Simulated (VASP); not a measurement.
# Ba8Ti8O23 (a cell with a defect) in VASP: single point with LDA

Aim: the single point of Ba8Ti8O23 (a cell with a defect) with LDA.

All numbers are computed with VASP 6.6.1; they aren't measurements. Logs are shortened: lines on timing, memory, paths and dates and some standing lists are left out, and cuts for length are marked.

## (1) The cell of the first run

The cell holds a defect, 39 atoms: a = 7.869 Å, b = 7.869 Å, c = 7.869 Å, α = 90.00°, β = 90.00°, γ = 90.00°.

## (2) Single point, LDA

Contents of INCAR:

```
SYSTEM = Ba8Ti8O23
PREC = Accurate
ENCUT = 520
EDIFF = 1E-6
ISMEAR = 0
SIGMA = 0.02
LREAL = Auto
LASPH = .TRUE.
NELM = 120
ALGO = Normal
ISIF = 2
LWAVE = .FALSE.
LCHARG = .FALSE.
NBANDS = 182
NELECT = 312.0
GGA_COMPAT = .FALSE.
```

Contents of KPOINTS:

```
Automatic mesh
0
Gamma
  2 2 2
  0.5 0.5 0.5
```

Contents of POSCAR:

```
Ba8Ti8O23
1.0
    7.8690369075      0.0000000000      0.0000000000
    0.0000000000      7.8690369075      0.0000000000
    0.0000000000      0.0000000000      7.8690369075
Ba Ti O
8 8 23
Direct
   -0.0060379231      0.0000000000     -0.0060379231
   -0.0060379231      0.0000000000      0.5060379231
   -0.0050758464      0.5000000000     -0.0050758464
   -0.0050758464      0.5000000000      0.5050758464
    0.5060379231      0.0000000000     -0.0060379231
    0.5060379231      0.0000000000      0.5060379231
    0.5050758464      0.5000000000     -0.0050758464
    0.5050758464      0.5000000000      0.5050758464
    0.2500000000      0.2704351124      0.2500000000
    0.2500000000      0.2475126836      0.7500000000
    0.2500000000      0.7295648876      0.2500000000
    0.2500000000      0.7524873164      0.7500000000
    0.7500000000      0.2475126836      0.2500000000
    0.7500000000      0.2508177388      0.7500000000
    0.7500000000      0.7524873164      0.2500000000
    0.7500000000      0.7491822612      0.7500000000
    0.2500000000      0.2391719963      0.4928632782
    0.2500000000      0.7608280037      0.0071367218
    0.2500000000      0.7608280037      0.4928632782
    0.7500000000      0.2507491480      0.0007782306
    0.7500000000      0.2507491480      0.4992217694
    0.7500000000      0.7492508520      0.0007782306
    0.7500000000      0.7492508520      0.4992217694
    0.2500000000      0.2391719963      0.0071367218
    0.2500000000      0.0000000000      0.7500000000
    0.2500000000      0.5000000000      0.2500000000
    0.2500000000      0.5000000000      0.7500000000
    0.7500000000      0.0000000000      0.2500000000
    0.7500000000      0.0000000000      0.7500000000
    0.7500000000      0.5000000000      0.2500000000
    0.7500000000      0.5000000000      0.7500000000
    0.0071367218      0.2391719963      0.2500000000
    0.0007782306      0.2507491480      0.7500000000
    0.0071367218      0.7608280037      0.2500000000
    0.0007782306      0.7492508520      0.7500000000
    0.4928632782      0.2391719963      0.2500000000
    0.4992217694      0.2507491480      0.7500000000
    0.4928632782      0.7608280037      0.2500000000
    0.4992217694      0.7492508520      0.7500000000
```

Potentials or basis: VASP PAW LDA potentials, release 64 (Ba_sv, Ti_sv, O).

The run is started by

```console
> cat potpaw_LDA.64/Ba_sv/POTCAR potpaw_LDA.64/Ti_sv/POTCAR potpaw_LDA.64/O/POTCAR > POTCAR
> mpirun -np 1 vasp_std > vasp.out
```

OUTCAR:

```text
SYSTEM = Ba8Ti8O23
   PREC = Accurate
   ENCUT = 520
   EDIFF = 1E-6
   ISMEAR = 0
   LREAL = Auto
   LASPH = .TRUE.
   NELM = 120
   ISIF = 2
   NELECT = 312.0

 ion  position               nearest neighbor table
   1  0.994  0.000  0.994-  29 2.71  22 2.75  20 2.75  33 2.75  35 2.75  32 2.76  24 2.76  34 2.76
                            18 2.76  28 2.78  25 2.78  16 3.36  14 3.36  12 3.40  13 3.40  10 3.40
   2  0.994  0.000  0.506-  29 2.71  23 2.75  21 2.75  33 2.75  35 2.75  32 2.76  19 2.76  34 2.76
                            17 2.76  28 2.78  25 2.78  16 3.36  14 3.36  12 3.40  13 3.40  10 3.40
   3  0.995  0.500  0.995-  31 2.73  22 2.75  20 2.75  33 2.75  35 2.75  30 2.78  27 2.78  26 2.84
                            32 2.87  18 2.87  34 2.87  24 2.87  14 3.36  16 3.36   9 3.36  11 3.36
   4  0.995  0.500  0.505-  31 2.73  23 2.75  21 2.75  33 2.75  35 2.75  30 2.78  27 2.78  26 2.84
                            32 2.87  17 2.87  34 2.87  19 2.87  14 3.36  16 3.36   9 3.36  11 3.36
   5  0.506  0.000  0.994-  29 2.71  22 2.75  20 2.75  37 2.75  39 2.75  36 2.76  24 2.76  38 2.76
                            18 2.76  28 2.78  25 2.78  16 3.36  14 3.36  12 3.40  13 3.40  10 3.40
   6  0.506  0.000  0.506-  29 2.71  23 2.75  21 2.75  37 2.75  39 2.75  36 2.76  19 2.76  38 2.76
                            17 2.76  28 2.78  25 2.78  16 3.36  14 3.36  12 3.40  13 3.40  10 3.40
   7  0.505  0.500  0.995-  31 2.73  22 2.75  20 2.75  37 2.75  39 2.75  30 2.78  27 2.78  26 2.84
                            36 2.87  18 2.87  38 2.87  24 2.87  14 3.36  16 3.36   9 3.36  11 3.36
   8  0.505  0.500  0.505-  31 2.73  23 2.75  21 2.75  37 2.75  39 2.75  30 2.78  27 2.78  26 2.84
                            36 2.87  17 2.87  38 2.87  19 2.87  14 3.36  16 3.36   9 3.36  11 3.36
   9  0.250  0.270  0.250-  26 1.81  24 1.93  17 1.93  32 1.93  36 1.93   4 3.36   7 3.36   8 3.36
                             3 3.36   6 3.56   1 3.56   2 3.56   5 3.56
  10  0.250  0.248  0.750-  25 1.95  33 1.96  37 1.96  27 1.99  17 2.02  24 2.02   5 3.40   6 3.40
                             1 3.40   2 3.40   7 3.42   8 3.42   3 3.42   4 3.42
  11  0.250  0.730  0.250-  26 1.81  19 1.93  18 1.93  34 1.93  38 1.93   4 3.36   7 3.36   8 3.36
                             3 3.36   6 3.56   1 3.56   2 3.56   5 3.56
  12  0.250  0.752  0.750-  25 1.95  35 1.96  39 1.96  27 1.99  18 2.02  19 2.02   5 3.40   6 3.40
                             1 3.40   2 3.40   7 3.42   8 3.42   3 3.42   4 3.42
  13  0.750  0.248  0.250-  28 1.95  21 1.96  20 1.96  30 1.99  32 2.02  36 2.02   5 3.40   6 3.40
                             1 3.40   2 3.40   7 3.42   8 3.42   3 3.42   4 3.42
  14  0.750  0.251  0.750-  31 1.96  21 1.97  20 1.97  33 1.97  37 1.97  29 1.97   5 3.36   6 3.36
                             1 3.36   2 3.36   7 3.36   8 3.36   3 3.36   4 3.36
  15  0.750  0.752  0.250-  28 1.95  23 1.96  22 1.96  30 1.99  34 2.02  38 2.02   5 3.40   6 3.40
                             1 3.40   2 3.40   7 3.42   8 3.42   3 3.42   4 3.42
  16  0.750  0.749  0.750-  31 1.96  23 1.97  22 1.97  35 1.97  39 1.97  29 1.97   5 3.36   6 3.36
                             1 3.36   2 3.36   7 3.36   8 3.36   3 3.36   4 3.36
  17  0.250  0.239  0.493-   9 1.93  10 2.02   2 2.76   6 2.76   4 2.87   8 2.87
  18  0.250  0.761  0.007-  11 1.93  12 2.02   1 2.76   5 2.76   3 2.87   7 2.87
  19  0.250  0.761  0.493-  11 1.93  12 2.02   2 2.76   6 2.76   4 2.87   8 2.87
  20  0.750  0.251  0.001-  13 1.96  14 1.97   3 2.75   7 2.75   5 2.75   1 2.75
  21  0.750  0.251  0.499-  13 1.96  14 1.97   4 2.75   8 2.75   6 2.75   2 2.75
  22  0.750  0.749  0.001-  15 1.96  16 1.97   3 2.75   7 2.75   5 2.75   1 2.75
[... 15 lines left out ...]
  38  0.493  0.761  0.250-  11 1.93  15 2.02   5 2.76   6 2.76   7 2.87   8 2.87
  39  0.499  0.749  0.750-  12 1.96  16 1.97   7 2.75   8 2.75   5 2.75   6 2.75

  LATTYP: Found a simple cubic cell.
 ALAT       =     7.8690369075

  Lattice vectors:

 A1 = (   7.8690369075,   0.0000000000,   0.0000000000)
 A2 = (   0.0000000000,   7.8690369075,   0.0000000000)
 A3 = (   0.0000000000,   0.0000000000,   7.8690369075)

Analysis of symmetry for initial positions (statically):
=====================================================================
 Subroutine PRICEL returns:
 Original cell was already a primitive cell.

 Routine SETGRP: Setting up the symmetry group for a
 simple cubic supercell.

 Subroutine GETGRP returns: Found 16 space group operations
 (whereof  4 operations were pure point group operations)
 out of a pool of 48 trial point group operations.

The static configuration has the point symmetry C_2v.
 The point group associated with its full space group is D_4h.

Analysis of symmetry for dynamics (positions and initial velocities):
=====================================================================
 Subroutine PRICEL returns:
 Original cell was already a primitive cell.

 Routine SETGRP: Setting up the symmetry group for a
 simple cubic supercell.

 Subroutine GETGRP returns: Found 16 space group operations
 (whereof  4 operations were pure point group operations)
 out of a pool of 48 trial point group operations.

[... 116 lines left out ...]
     0.000000000  0.063540177  0.000000000     0.000000000  0.500000000  0.000000000
     0.000000000  0.000000000  0.063540177     0.000000000  0.000000000  0.500000000

  Length of vectors
     0.063540177  0.063540177  0.063540177

  Shift w.r.t. Gamma in fractional coordinates (k-lattice)
     0.500000000  0.500000000  0.500000000

 Subroutine IBZKPT returns following result:
 ===========================================

 Found      1 irreducible k-points:

 Following reciprocal coordinates:
            Coordinates               Weight
  0.250000  0.250000  0.250000      8.000000
   k-points           NKPTS =      1   k-points in BZ     NKDIM =      1   number of bands    NBANDS=    182
   number of dos      NEDOS =    301   number of ions     NIONS =     39
   total plane-waves  NPLWV = 216000
   dimension x,y,z NGX =    60 NGY =   60 NGZ =   60
   dimension x,y,z NGXF=   120 NGYF=  120 NGZF=  120
   ions per type =               8   8  23
   NGX,Y,Z   is equivalent  to a cutoff of  12.68, 12.68, 12.68 a.u.
   NGXF,Y,Z  is equivalent  to a cutoff of  25.35, 25.35, 25.35 a.u.
 SYSTEM =  Ba8Ti8O23
   PREC   = accura    normal or accurate (medium, high low for compatibility)
   ISTART =      0    job   : 0-new  1-cont  2-samecut
   ICHARG =      2    charge: 1-file 2-atom 10-const
   ISPIN  =      1    spin polarized calculation?
   LNONCOLLINEAR =      F non collinear calculations
   LSORBIT =      F    spin-orbit coupling
   LASPH  =      T    aspherical Exc in radial PAW
   ENCUT  =  520.0 eV  38.22 Ry    6.18 a.u.  14.63 14.63 14.63*2*pi/ulx,y,z
   NELM   =    120;   NELMIN=  2; NELMDL= -5     # of ELM steps
   EDIFF  = 0.1E-05   stopping-criterion for ELM
   LREAL  =      T    real-space projection
   EDIFFG = 0.1E-04   stopping-criterion for IOM
   NSW    =      0    number of steps for IOM
   IBRION =     -1    ionic relax: 0-MD 1-quasi-New 2-CG
   NFREE  =      0    steps in history (QN), initial steepest desc. (CG)
   ISIF   =      2    stress and relaxation
   ISYM   =      2    0-nonsym 1-usesym 2-fastsym
   POTIM  = 0.5000    time-step for ionic-motion
   TEBEG  =    0.0;   TEEND  =   0.0 temperature during run
   PSTRESS=    0.0 pullay stress
   NELECT =     312.0000    total number of electrons
   NUPDOWN=      -1.0000    fix difference up-down
   EMIN   =  10.00;   EMAX   =-10.00  energy-range for DOS
   EFERMI =   0.00;   METHOD = LEGACY
   ISMEAR =     0;   SIGMA  =   0.02  broadening in eV -4-tet -1-fermi 0-gaus
   EFERMI_NEDOS =   21; number of points for ismear=-14 and -15
   IALGO  =     38    algorithm
   IMIX   =      4    mixing-type and parameters
     AMIX     =   0.40;   BMIX     =  1.00
     AMIX_MAG =   1.60;   BMIX_MAG =  1.00
  volume/ion in A,a.u.               =      12.49        84.31
  Fermi-wavevector in a.u.,A,eV,Ry     =   1.411036  2.666472 27.089509  1.991023
  Thomas-Fermi vector in A             =   2.532929
   LORBIT       =      0    0 simple, 1 ext, 2 COOP (PROOUT), +10 PAW based schemes
   GGA     = CA    functional components
   LHFCALC =     F    Hartree Fock is set to
   AEXX    =    0.0000 exact exchange contribution
   IVDW    =     0    specifies the selected vdW correction
   LEPSILON=     F    determine dielectric tensor
   LRPA    =     F    only Hartree local field effects (RPA)
 non-spin polarized calculation
 Gauss-broadening in eV      SIGMA  =   0.02
  energy-cutoff  :      520.00
  volume of cell :      487.26
 maximum number of plane-waves:     13136
 NGX is ok and might be reduce to    60
   NGX = 29   NGY = 29   NGZ = 29

 number of electron     311.9999952 magnetization

 Free energy of the ion-electron system (eV)
  ---------------------------------------------------
  ext. energy  EPLUGINS =         0.00000000
  ---------------------------------------------------
  free energy    TOTEN  =      -354.27503268 eV

  energy without entropy =     -354.27503268  energy(sigma->0) =     -354.27503268

 E-fermi :   3.8486     XC(G=0): -11.8381

 val. band max:        3.6527765077   @ k =   0.2500   0.2500   0.2500
 cond. band min:       6.0605652335   @ k =   0.2500   0.2500   0.2500
 fundamental gap:      2.4077887258
 Fermi energy:         3.8486451038

 k-point     1 :       0.2500    0.2500    0.2500
  band No.  band energies     occupation
      1     -51.9431      2.00000
      2     -51.9403      2.00000
      3     -51.8896      2.00000
      4     -51.8896      2.00000
      5     -51.8886      2.00000
      6     -51.8886      2.00000
[... 160 lines left out ...]
    167       7.3190      0.00000
    168       7.3432      0.00000
 [bands above 168 left out]

------------------------ aborting loop because EDIFF is reached ----------------------------------------

  FORCE on cell =-STRESS in cart. coord.  units (eV):
  Direction    XX          YY          ZZ          XY          YZ          ZX
  --------------------------------------------------------------------------------------
  -------------------------------------------------------------------------------------
  Total      -11.2133798     -5.1017405    -11.2133798      0.0000000      0.0000000     -0.0000000
  in kB      -36.8707836    -16.7750645    -36.8707836      0.0000000      0.0000000     -0.0000000
  external PRESSURE =     -30.1722106 kB  Pullay stress =       0.0000000 kB

 VOLUME and BASIS-vectors are now :
 -----------------------------------------------------------------------------
  energy-cutoff  :      520.00
  volume of cell :      487.26
      direct lattice vectors                 reciprocal lattice vectors
     7.869036907  0.000000000  0.000000000     0.127080355  0.000000000  0.000000000
     0.000000000  7.869036907  0.000000000     0.000000000  0.127080355  0.000000000
     0.000000000  0.000000000  7.869036907     0.000000000  0.000000000  0.127080355

 POSITION                                       TOTAL-FORCE (eV/Angst)
 -----------------------------------------------------------------------------------
      7.82152      0.00000      7.82152         0.043696     -0.000000      0.043696
      7.82152      0.00000      3.98203         0.043696     -0.000000     -0.043696
      7.82909      3.93452      7.82909         0.055214     -0.000000      0.055214
      7.82909      3.93452      3.97446         0.055214     -0.000000     -0.055214
      3.98203      0.00000      7.82152        -0.043696     -0.000000      0.043696
      3.98203      0.00000      3.98203        -0.043696     -0.000000     -0.043696
[... 31 lines left out ...]
      3.87836      5.98698      1.96726         0.012758     -0.016696      0.000000
      3.92839      5.89588      5.90178         0.003658     -0.004782     -0.000000
 -----------------------------------------------------------------------------------
    total drift:                                0.000000     -0.000000     -0.000000

  FREE ENERGIE OF THE ION-ELECTRON SYSTEM (eV)
  ---------------------------------------------------
  free  energy   TOTEN  =      -354.2750326822 eV

  energy  without entropy=     -354.2750326822  energy(sigma->0) =     -354.27503268
```

Run time: 4.7 min. Hardware: 1 thread of Intel Xeon 8259CL, shared host; peak memory 0.41 GiB.

What came out:

| Property | Result |
| --- | --- |
| Free energy | -354.2750 eV |
| Largest force | 0.149 eV/Å |

Forces in eV/Å, atoms in the order of the input:
```
Ba   0.044  0.000  0.044
Ba   0.044  0.000 -0.044
Ba   0.055  0.000  0.055
Ba   0.055  0.000 -0.055
Ba  -0.044  0.000  0.044
Ba  -0.044  0.000 -0.044
Ba  -0.055  0.000  0.055
Ba  -0.055  0.000 -0.055
Ti   0.000 -0.149  0.000
Ti   0.000  0.037  0.000
Ti   0.000  0.149  0.000
Ti   0.000 -0.037  0.000
Ti   0.000  0.037  0.000
Ti   0.000  0.027  0.000
Ti   0.000 -0.037  0.000
Ti   0.000 -0.027  0.000
O    0.000  0.017  0.013
O    0.000 -0.017 -0.013
O    0.000 -0.017  0.013
O    0.000  0.005 -0.004
O    0.000  0.005  0.004
O    0.000 -0.005 -0.004
O    0.000 -0.005  0.004
O    0.000  0.017 -0.013
O    0.000  0.000  0.000
O    0.000  0.000  0.000
O    0.000  0.000  0.000
O    0.000  0.000  0.000
O    0.000  0.000  0.000
O    0.000  0.000  0.000
O    0.000  0.000  0.000
O   -0.013  0.017  0.000
O   -0.004  0.005  0.000
O   -0.013 -0.017  0.000
O   -0.004 -0.005  0.000
O    0.013  0.017  0.000
O    0.004  0.005  0.000
O    0.013 -0.017  0.000
O    0.004 -0.005  0.000
```

Caveat: the cell carries a net charge on a neutralising background, which shifts energy and pressure; the cell is charged against a uniform background, so pressure and absolute levels hang on convention; spin-orbit coupling is left out, which moves the levels of the heavy elements.
